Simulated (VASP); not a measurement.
# Na2ZrS2 (I4/mmm) in VASP: further runs, part 2 of 2

VASP 6.6.1.

### Step 3. Relaxation of cell and atoms, PBE

This run uses another cell than the first one, of 22.76 Å³/atom.

The input, INCAR:

```
SYSTEM = Na2ZrS2
PREC = Accurate
ENCUT = 600
EDIFF = 1E-6
ISMEAR = 0
SIGMA = 0.1
LREAL = .False.
LASPH = .True.
NELM = 100
ALGO = Normal
ISIF = 3
LWAVE = .False.
LCHARG = .False.
GGA = PE
IBRION = 2
NSW = 90
EDIFFG = -0.04
```

The input, KPOINTS:

```
Automatic mesh
0
Gamma
  6 6 6
  0 0 0
```

The input, POSCAR:

```
Na2ZrS2
1.0
   -2.1473034400      2.1473034400      6.1704122400
    2.1473034400     -2.1473034400      6.1704122400
    2.1473034400      2.1473034400     -6.1704122400
Na Zr S
2 1 2
Direct
    0.3190000100      0.3190000100      0.0000000000
    0.6809999900      0.6809999900      0.0000000000
    0.0000000000      0.0000000000      0.0000000000
    0.7500000000      0.2500000000      0.5000000000
    0.2500000000      0.7500000000      0.5000000000
```

Potentials or basis: VASP PAW PBE potentials, release 64 (Na_pv, Zr_sv, S).

Launch:

```console
$ cat potpaw_PBE.64/Na_pv/POTCAR potpaw_PBE.64/Zr_sv/POTCAR potpaw_PBE.64/S/POTCAR > POTCAR
$ mpirun -np 1 vasp_std > vasp.out
```

OUTCAR:

```text
SYSTEM = Na2ZrS2
   PREC = Accurate
   ENCUT = 600
   EDIFF = 1E-6
   ISMEAR = 0
   LREAL = .False.
   LASPH = .True.
   NELM = 100
   ISIF = 3
   GGA = PE
   IBRION = 2
   NSW = 90
   EDIFFG = -0.04

 ion  position               nearest neighbor table
   1  0.319  0.319  0.000-   4 2.31   5 2.31   5 2.31   4 2.31
   2  0.681  0.681  0.000-   5 2.31   4 2.31   4 2.31   5 2.31
   3  0.000  0.000  0.000-
   4  0.750  0.250  0.500-   1 2.31   2 2.31   1 2.31   2 2.31
   5  0.250  0.750  0.500-   1 2.31   2 2.31   1 2.31   2 2.31

  LATTYP: Found a body centered tetragonal cell.
 ALAT       =     4.2946068800
 C/A-ratio  =     2.8735632445

  Lattice vectors:

 A1 = (  -2.1473034400,   2.1473034400,   6.1704122400)
 A2 = (   2.1473034400,  -2.1473034400,   6.1704122400)
 A3 = (   2.1473034400,   2.1473034400,  -6.1704122400)

Analysis of symmetry for initial positions (statically):
=====================================================================
 Subroutine PRICEL returns:
 Original cell was already a primitive cell.

 Routine SETGRP: Setting up the symmetry group for a
 body centered tetragonal supercell.

 Subroutine GETGRP returns: Found 16 space group operations
 (whereof 16 operations were pure point group operations)
 out of a pool of 16 trial point group operations.

The static configuration has the point symmetry D_4h.

Analysis of symmetry for dynamics (positions and initial velocities):
=====================================================================
 Subroutine PRICEL returns:
 Original cell was already a primitive cell.

 Routine SETGRP: Setting up the symmetry group for a
 body centered tetragonal supercell.

 Subroutine GETGRP returns: Found 16 space group operations
 (whereof 16 operations were pure point group operations)
 out of a pool of 16 trial point group operations.

The dynamic configuration has the point symmetry D_4h.

 Subroutine INISYM returns: Found 16 space group operations
 (whereof 16 operations are pure point group operations),
[... 115 lines left out ...]
   EMIN   =  10.00;   EMAX   =-10.00  energy-range for DOS
   EFERMI =   0.00;   METHOD = LEGACY
   ISMEAR =     0;   SIGMA  =   0.10  broadening in eV -4-tet -1-fermi 0-gaus
   EFERMI_NEDOS =   21; number of points for ismear=-14 and -15
   IALGO  =     38    algorithm
   IMIX   =      4    mixing-type and parameters
     AMIX     =   0.40;   BMIX     =  1.00
     AMIX_MAG =   1.60;   BMIX_MAG =  1.00
  volume/ion in A,a.u.               =      22.76       153.60
  Fermi-wavevector in a.u.,A,eV,Ry     =   1.135749  2.146254 17.550506  1.289926
  Thomas-Fermi vector in A             =   2.272454
   LORBIT       =      0    0 simple, 1 ext, 2 COOP (PROOUT), +10 PAW based schemes
   GGA     = PE    functional components
   LHFCALC =     F    Hartree Fock is set to
   AEXX    =    0.0000 exact exchange contribution
   IVDW    =     0    specifies the selected vdW correction
   LEPSILON=     F    determine dielectric tensor
   LRPA    =     F    only Hartree local field effects (RPA)
 conjugate gradient relaxation of ions
 non-spin polarized calculation
 Gauss-broadening in eV      SIGMA  =   0.10
  energy-cutoff  :      600.00
  volume of cell :      113.80
 maximum number of plane-waves:      3832
   NGX = 27   NGY = 27   NGZ = 27

--------------------------------------- Ionic step        1  -------------------------------------------

 number of electron      38.0000006 magnetization

 Free energy of the ion-electron system (eV)
  ---------------------------------------------------
  ext. energy  EPLUGINS =         0.00000000
  ---------------------------------------------------
  free energy    TOTEN  =       -14.89805608 eV

  energy without entropy =      -14.86590524  energy(sigma->0) =      -14.88198066

------------------------ aborting loop because EDIFF is reached ----------------------------------------

  FORCE on cell =-STRESS in cart. coord.  units (eV):
  Direction    XX          YY          ZZ          XY          YZ          ZX
  --------------------------------------------------------------------------------------
  -------------------------------------------------------------------------------------
  Total       14.4979674     14.4979674     -4.5047760      0.0000000      0.0000000      0.0000000
  in kB      204.1064318    204.1064318    -63.4194944      0.0000000      0.0000000      0.0000000
  external PRESSURE =     114.9311231 kB  Pullay stress =       0.0000000 kB
[... 1365 lines left out ...]
     22       4.8208      0.00000
     23       4.9670      0.00000

 [... further k-points ...]

[... ionic steps 4 to 14 ...]

--------------------------------------- Ionic step       15  -------------------------------------------

 number of electron      37.9999999 magnetization

------------------------ aborting loop because EDIFF is reached ----------------------------------------
[... 73 lines left out ...]
--------------------------------------- Ionic step       17  -------------------------------------------

 number of electron      37.9999999 magnetization

 Free energy of the ion-electron system (eV)
  ---------------------------------------------------
  ext. energy  EPLUGINS =         0.00000000
  ---------------------------------------------------
  free energy    TOTEN  =       -20.61647676 eV

  energy without entropy =      -20.59181455  energy(sigma->0) =      -20.60414566

 E-fermi :   5.8071     XC(G=0):  -9.7772

 val. band max:        5.8026407231   @ k =   0.0000   0.0000   0.0000
 cond. band min:       5.8226253753   @ k =  -0.3333   0.3333   0.0000
 fundamental gap:      0.0199846522
 Fermi energy:         5.8071051930
[... 656 lines left out ...]
  FREE ENERGIE OF THE ION-ELECTRON SYSTEM (eV)
  ---------------------------------------------------
  free  energy   TOTEN  =       -20.6164767574 eV

  energy  without entropy=      -20.5918145527  energy(sigma->0) =      -20.60414566

 reached required accuracy - stopping structural energy minimisation
```

OSZICAR:

```text
N       E                     dE             d eps       ncg     rms          rms(c)
DAV:   1     0.411968298168E+03    0.41197E+03   -0.20438E+04  1380   0.189E+03
[... 220 lines left out ...]
DAV:   2    -0.206196820162E+02    0.11684E-01   -0.36890E-02  1815   0.167E+00    0.387E-01
DAV:   3    -0.206164713286E+02    0.32107E-02   -0.14962E-02  1832   0.882E-01    0.184E-01
DAV:   4    -0.206164585297E+02    0.12799E-04   -0.12235E-03  1899   0.198E-01    0.105E-01
DAV:   5    -0.206164650878E+02   -0.65581E-05   -0.16707E-04  2564   0.822E-02    0.415E-02
DAV:   6    -0.206164751168E+02   -0.10029E-04   -0.19961E-05  2329   0.291E-02    0.133E-02
DAV:   7    -0.206164769400E+02   -0.18232E-05   -0.55009E-06  1844   0.162E-02    0.179E-03
DAV:   8    -0.206164767574E+02    0.18265E-06   -0.21205E-07   830   0.374E-03
  17 F= -.20616477E+02 E0= -.20604146E+02  d E =-.124240E-02
```

Run time: 28 min. Hardware: 1 thread of AMD EPYC 9R45 (Zen 5), shared host; peak memory 0.5 GiB.

What came out:

```
Free energy                           : -20.6165 eV
Relaxed volume                        : 19.40 Å³/atom
Relaxed cell                          : a = 5.342 Å, b = 5.342 Å, c = 5.342 Å, α = 125.70°, β = 125.70°, γ = 80.38°
Space group after relaxing (to 0.1 Å) : I4/mmm (No. 139)
Pressure after relaxing               : 0.0 GPa
Largest force after relaxing          : 0.013 eV/Å
Band gap on the k mesh                : zero (bands 19 and 20 overlap by 0.10 eV)
```

Forces in eV/Å, atoms in the order of the input:
```
Na   0.000  0.000  0.013
Na   0.000  0.000 -0.013
Zr   0.000  0.000  0.000
S    0.000  0.000  0.000
S    0.000  0.000  0.000
```

Stress tensor (GPa, compression positive):
```
-0.04  0.00  0.00
 0.00 -0.04  0.00
 0.00  0.00  0.05
```

Final structure:
```
Na Zr S
1.0
    -2.43762    2.43762    4.08054
     2.43762   -2.43762    4.08054
     2.43762    2.43762   -4.08054
Na Zr S
2 1 2
Direct
  0.35841 0.35841 0.00000
  0.64159 0.64159 0.00000
  0.00000 0.00000 0.00000
  0.75000 0.25000 0.50000
  0.25000 0.75000 0.50000
```

Caveat: a cell axis changed by over 15 % at a fixed basis, so the end point is rough.

### Step 4. Single point, PBE, collinear spin

The input, INCAR:

```
SYSTEM = Na2ZrS2
PREC = Accurate ; ENCUT = 520
EDIFF = 1E-7 ; ISMEAR = 0
SIGMA = 0.1 ; LREAL = .False.
LASPH = .True. ; NELM = 150
ALGO = Normal ; ISIF = 2
LWAVE = .False. ; LCHARG = .True.
ISPIN = 2 ; MAGMOM = 0 0 1 0 0
LORBIT = 11 ; LMAXMIX = 4
GGA = PE ; LELF = .True.
LVHAR = .True. ; NBANDS = 31
```

The input, KPOINTS:

```
regular mesh
0
Gamma
  6 6 6
  0 0 0
```

The input, POSCAR:

```
Na2ZrS2
1.0
   -2.4332156898      2.4332156898      4.0786284334
    2.4332156898     -2.4332156898      4.0786284334
    2.4332156898      2.4332156898     -4.0786284334
Na Zr S
2 1 2
Direct
    0.3587832040      0.3587832040      0.0000000000
    0.6412167960      0.6412167960      0.0000000000
    0.0000000000      0.0000000000      0.0000000000
    0.7500000000      0.2500000000      0.5000000000
    0.2500000000      0.7500000000      0.5000000000
```

Launch:

```console
$ cat potpaw_PBE.64/Na_pv/POTCAR potpaw_PBE.64/Zr_sv/POTCAR potpaw_PBE.64/S/POTCAR > POTCAR
$ mpirun -np 1 vasp_std > vasp.out
```

Wall time 2 min (1 thread of AMD EPYC 9R45 (Zen 5), shared host); peak memory 0.33 GiB.

It converged, with:

* Free energy: -20.9238 eV
* Pressure: 1.6 GPa
* Largest force: 0.033 eV/Å
* Band gap on the k mesh: zero (filled and empty bands overlap)
* Net moment: 1.99 μB per cell
* Site moments: Na +0.02; Zr +1.25; S -0.05 μB
* Valence electrons inside the program's atomic spheres: Na 6.12; Zr 9.63; S 3.73

Forces on the atoms (eV/Å):
```
Na   0.000  0.000 -0.033
Na   0.000  0.000  0.033
Zr   0.000  0.000  0.000
S    0.000  0.000  0.000
S    0.000  0.000  0.000
```

Stress tensor (GPa, compression positive):
```
 3.04  0.00  0.00
 0.00  3.04  0.00
 0.00  0.00 -1.28
```

Levels at points of the mesh, in eV from the Fermi level:
Spin up:
```csv
k point,band 16,band 17,band 18,band 19,band 20,band 21,band 22,band 23,band 24,band 25
"(0.00, 0.00, 0.00)",-3.01,-1.61,-1.61,-1.42,-0.53,0.22,2.05,2.05,2.40,2.46
"(0.50, 0.00, 0.00)",-3.68,-3.30,-3.17,-0.55,-0.36,0.72,1.77,1.94,2.48,2.73
"(0.50, 0.50, 0.00)",-3.04,-1.71,-1.26,-1.16,-0.11,0.84,1.36,1.80,2.34,2.52
"(0.50, 0.50, 0.50)",-2.06,-2.06,-1.89,-1.01,-0.19,0.31,1.11,1.11,3.51,4.35
```
Spin down:
| k point | band 14 | band 15 | band 16 | band 17 | band 18 | band 19 | band 20 | band 21 | band 22 | band 23 |
| --- | --- | --- | --- | --- | --- | --- | --- | --- | --- | --- |
| (0.00, 0.00, 0.00) | -4.48 | -3.85 | -3.01 | -1.63 | -1.63 | -0.14 | 1.15 | 1.39 | 2.63 | 2.63 |
| (0.50, 0.00, 0.00) | -3.63 | -3.62 | -3.56 | -3.26 | -3.15 | 0.96 | 1.11 | 1.53 | 2.57 | 2.63 |
| (0.50, 0.50, 0.00) | -4.72 | -3.93 | -2.94 | -1.63 | -1.21 | 0.08 | 1.52 | 1.74 | 1.97 | 2.34 |
| (0.50, 0.50, 0.50) | -4.27 | -4.27 | -1.96 | -1.95 | -1.95 | 0.38 | 0.99 | 1.62 | 1.62 | 1.71 |

### Step 5. Summary

```csv
task,spin,cell,cutoff (eV),gap on the mesh (eV),pressure (GPa),largest force (eV/Å)
single point,off,"a = 5.336 Å, angles 125.7, 125.7, 80.3°, 5 atoms, atomic positions A",520,none,0.2,-
relaxation of cell and atoms,off,"relaxed from a = 6.877 Å, angles 143.6, 143.6, 52.4°, 5 atoms, atomic positions B",600,none,0.0,0.01
single point,collinear,"a = 5.336 Å, angles 125.7, 125.7, 80.3°, 5 atoms, atomic positions A",520,none,1.6,0.03
```

Alike in all rows: level PBE; potentials or basis VASP PAW PBE potentials, release 64 (Na_pv, Zr_sv, S); k mesh 6 × 6 × 6; smearing gaussian 0.1 eV.

Caveats: a cell axis changed by over 15 % at a fixed basis, so the end point is rough (at least some runs).

Absolute energies hang on the potentials; compare differences alone.

The gap in the log of VASP goes by the Fermi energy; the results here count the filled bands.